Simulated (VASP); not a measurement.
Input of a VASP 6.6.1 run:

File INCAR:

```
SYSTEM = Na2Te2H
PREC = Accurate ; ENCUT = 500
EDIFF = 1E-7 ; ISMEAR = 0
SIGMA = 0.2 ; LREAL = .FALSE.
LASPH = .TRUE. ; NELM = 120
ALGO = Normal ; ISIF = 3
LWAVE = .FALSE. ; LCHARG = .FALSE.
GGA = PE ; IBRION = 2
NSW = 36 ; EDIFFG = -0.08
GGA_COMPAT = .FALSE. ; NELMIN = 4
```

The input KPOINTS:

```
Automatic mesh
0
G
  3 3 4
  0 0 0
```

POSCAR

```
Na2Te2H
1.0
    6.0784205100      0.0000000000      0.0000000000
    0.0000000000      6.0784205100      0.0000000000
    0.0000000000      0.0000000000      3.9015939900
Na Te H
2 2 1
Direct
    0.0000000000      0.5000000000      0.0000000000
    0.5000000000      0.0000000000      0.0000000000
    0.5000000000      0.5000000000      0.5000000000
    0.0000000000      0.0000000000      0.0000000000
    0.0000000000      0.0000000000      0.5000000000
```

Potentials or basis: VASP PAW PBE potentials, release 64 (Na_pv, Te, H).

The run is started by

```bash
$ cat potpaw_PBE.64/Na_pv/POTCAR potpaw_PBE.64/Te/POTCAR potpaw_PBE.64/H/POTCAR > POTCAR
$ mpirun -np 1 vasp_std > vasp.out
```

Question: Estimate the relaxed volume.

Answer: 27.81 Å³/atom.

Question: What does it give for the band gap on the k mesh?

Answer: Zero (an odd number of electrons rules out a gap without spin polarisation).

Question: Estimate the space group after relaxing (to 0.1 Å).

Answer: P4/mmm (No. 123).

Step by step:
```
step  energy change (eV)  largest force (eV/Å)  pressure (GPa)  volume (Å³)
   1              0.0000                0.0000           -0.69       144.15
   2             -0.0186                0.0000           -0.33       141.58
   3             -0.0261                0.0000            0.07       139.05
```

Caveat: the k points lie up to 0.41 Å⁻¹ apart in the final cell, too coarse for converged energies and pressures of a metal; spin-orbit coupling is left out, which moves the levels of the heavy elements; an odd number of electrons without spin polarisation forces a metal; a magnetic or distorted state may lie lower.

Cost: the PBE cell relaxation behind this (5 atoms in its input) took 59 s on one MPI rank of Intel Xeon (Emerald Rapids). The host was shared with other jobs.
